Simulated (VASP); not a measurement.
# RbCl (Fm-3m) in VASP: a series of runs, part 2 of 2

VASP 6.6.1. The steps go on from the part before.

### 6 Single point, PBEsol+D3(BJ) (volume scaled by 0.98)

Input file INCAR:

```
SYSTEM = RbCl
PREC = Accurate
ENCUT = 500
EDIFF = 1E-6
ISMEAR = -1
SIGMA = 0.05
LREAL = .False.
LASPH = .True.
NELM = 120
ALGO = Normal
ISIF = 2
LWAVE = .False.
LCHARG = .False.
GGA = PS
IVDW = 12
NBANDS = 15
GGA_COMPAT = .False.
```

Input file KPOINTS:

```
regular mesh
0
Gamma
  7 7 7
  0 0 0
```

Input file POSCAR:

```
RbCl
1.0
    0.0000000000      3.2520261836      3.2520261836
    3.2520261836      0.0000000000      3.2520261836
    3.2520261836      3.2520261836      0.0000000000
Rb Cl
1 1
Direct
    0.0000000000      0.0000000000      0.0000000000
    0.5000000000      0.5000000000      0.5000000000
```

Potentials or basis: VASP PAW PBE potentials, release 64 (Rb_sv, Cl).

The run is started by

```console
cat potpaw_PBE.64/Rb_sv/POTCAR potpaw_PBE.64/Cl/POTCAR > POTCAR
mpirun -np 1 vasp_std > vasp.out
```

OUTCAR:

```text
SYSTEM = RbCl
   PREC = Accurate
   ENCUT = 500
   EDIFF = 1E-6
   ISMEAR = -1
   LREAL = .False.
   LASPH = .True.
   NELM = 120
   ISIF = 2
   GGA = PS
   IVDW = 12
 IVDW          = 12

 ion  position               nearest neighbor table
   1  0.000  0.000  0.000-   2 3.25   2 3.25   2 3.25   2 3.25   2 3.25   2 3.25
   2  0.500  0.500  0.500-   1 3.25   1 3.25   1 3.25   1 3.25   1 3.25   1 3.25

  LATTYP: Found a face centered cubic cell.
 ALAT       =     6.5040523672

  Lattice vectors:

[... 541 lines left out ...]

 Edisp (eV)   -0.39102

 E8    (eV) :    -0.2760

  FORCE on cell =-STRESS in cart. coord.  units (eV):
  Direction    XX          YY          ZZ          XY          YZ          ZX
  --------------------------------------------------------------------------------------
  -------------------------------------------------------------------------------------
  Total      -0.27488    -0.27488    -0.27488     0.00000     0.00000    -0.00000
  in kB      -6.40261    -6.40261    -6.40261     0.00000     0.00000    -0.00000
  external pressure =       -6.40 kB  Pullay stress =        0.00 kB

 VOLUME and BASIS-vectors are now :
 -----------------------------------------------------------------------------
  energy-cutoff  :      500.00
  volume of cell :       68.78
      direct lattice vectors                 reciprocal lattice vectors
     0.000000000  3.252026184  3.252026184    -0.153750300  0.153750300  0.153750300
     3.252026184  0.000000000  3.252026184     0.153750300 -0.153750300  0.153750300
     3.252026184  3.252026184  0.000000000     0.153750300  0.153750300 -0.153750300

 POSITION                                       TOTAL-FORCE (eV/Angst)
 -----------------------------------------------------------------------------------
      0.00000      0.00000      0.00000         0.000000      0.000000      0.000000
      3.25203      3.25203      3.25203        -0.000000     -0.000000     -0.000000
 -----------------------------------------------------------------------------------
    total drift:                                0.000000      0.000000      0.000000

  FREE ENERGIE OF THE ION-ELECTRON SYSTEM (eV)
  ---------------------------------------------------
  free  energy   TOTEN  =        -7.2839055247 eV

  energy  without entropy=       -7.2839055247  energy(sigma->0) =       -7.28390552
```

OSZICAR:

```text
N       E                     dE             d eps       ncg     rms          rms(c)
DAV:   1     0.809025606826E+02    0.80903E+02   -0.66935E+03   600   0.893E+02
DAV:   2    -0.195011585679E+01   -0.82853E+02   -0.75774E+02   875   0.170E+02
DAV:   3    -0.706131664665E+01   -0.51112E+01   -0.50840E+01   775   0.434E+01
DAV:   4    -0.719266387437E+01   -0.13135E+00   -0.13133E+00   913   0.704E+00
DAV:   5    -0.719360390295E+01   -0.94003E-03   -0.93997E-03   797   0.526E-01    0.317E+00
DAV:   6    -0.689838725363E+01    0.29522E+00   -0.40547E-01   754   0.325E+00    0.238E+00
DAV:   7    -0.688010796374E+01    0.18279E-01   -0.92718E-02   838   0.170E+00    0.136E+00
DAV:   8    -0.689135579895E+01   -0.11248E-01   -0.13777E-02   721   0.733E-01    0.149E-01
DAV:   9    -0.689233353247E+01   -0.97773E-03   -0.11682E-03   803   0.183E-01    0.873E-02
DAV:  10    -0.689286304208E+01   -0.52951E-03   -0.49261E-04   621   0.129E-01    0.150E-02
DAV:  11    -0.689288263571E+01   -0.19594E-04   -0.25590E-05   817   0.311E-02    0.110E-02
DAV:  12    -0.689288990301E+01   -0.72673E-05   -0.16552E-05   635   0.222E-02    0.295E-03
DAV:  13    -0.689288993777E+01   -0.34753E-07   -0.27369E-07   685   0.374E-03
   1 F= -.72839055E+01 E0= -.72839055E+01  d E =-.141621E-10
```

stdout:

```text
POSCAR found type information on POSCAR RbCl
 POSCAR found :  2 types and       2 ions
 scaLAPACK will be used
 -----------------------------------------------------------------------------
|                                                                             |
|                                                                             |
|     You enforced a specific xc type in the INCAR file but a different       |
|     I HOPE YOU KNOW WHAT YOU ARE DOING!                                     |
|                                                                             |
 -----------------------------------------------------------------------------

 LDA part: xc-table for (Slater+PW92), standard interpolation
 POSCAR, INCAR and KPOINTS ok, starting setup
 FFT: planning ... GRIDC
 FFT: planning ... GRID_SOFT
 FFT: planning ... GRID
 WAVECAR not read
 entering main loop
```

Run time: 54 s. Hardware: 1 thread of AMD EPYC 7R13, shared host; peak memory 0.18 GiB.

What came out:

```yaml
Free_energy: -7.2839 eV
Pressure: -0.6 GPa
Band_gap_on_the_k_mesh: 4.95 eV, direct
Dispersion_energy_per_atom: -0.196 eV
```

Levels at points of the mesh, in eV from the valence-band top:
```
           k point  band 6  band 7  band 8  band 9  band 10  band 11
(0.00, 0.00, 0.00)    0.00    0.00    0.00    4.95     7.92     7.92
```

Caveat: the PAW data sets were made with another functional, which shifts forces and pressure a little. A k mesh can miss the band edges.

### 7 Summary

| level | cell | smearing | gap on the mesh (eV) | pressure (GPa) |
| --- | --- | --- | --- | --- |
| PBEsol+D3(BJ) | a = 4.568 Å, angles 60.0°, 2 atoms | fermi-dirac 0.05 eV | 5.01 | -0.3 |
| PBE | a = 4.630 Å, angles 60.0°, 2 atoms | gaussian 0.1 eV | 5.05 | 1.2 |
| RPBE | a = 4.630 Å, angles 60.0°, 2 atoms | gaussian 0.1 eV | 5.40 | 2.6 |
| PBEsol | a = 4.630 Å, angles 60.0°, 2 atoms | gaussian 0.1 eV | 4.89 | 0.0 |
| PBEsol+D3(BJ) | a = 4.599 Å, angles 60.0°, 2 atoms | fermi-dirac 0.05 eV | 4.95 | -0.6 |

Alike in all rows: task single point; potentials or basis VASP PAW PBE potentials, release 64 (Rb_sv, Cl); no spin polarisation; k mesh 7 × 7 × 7; cutoff (eV) 500.

Caveats: the PAW data sets were made with another functional, which shifts forces and pressure a little (some runs).

Absolute energies hang on the potentials; compare differences alone.
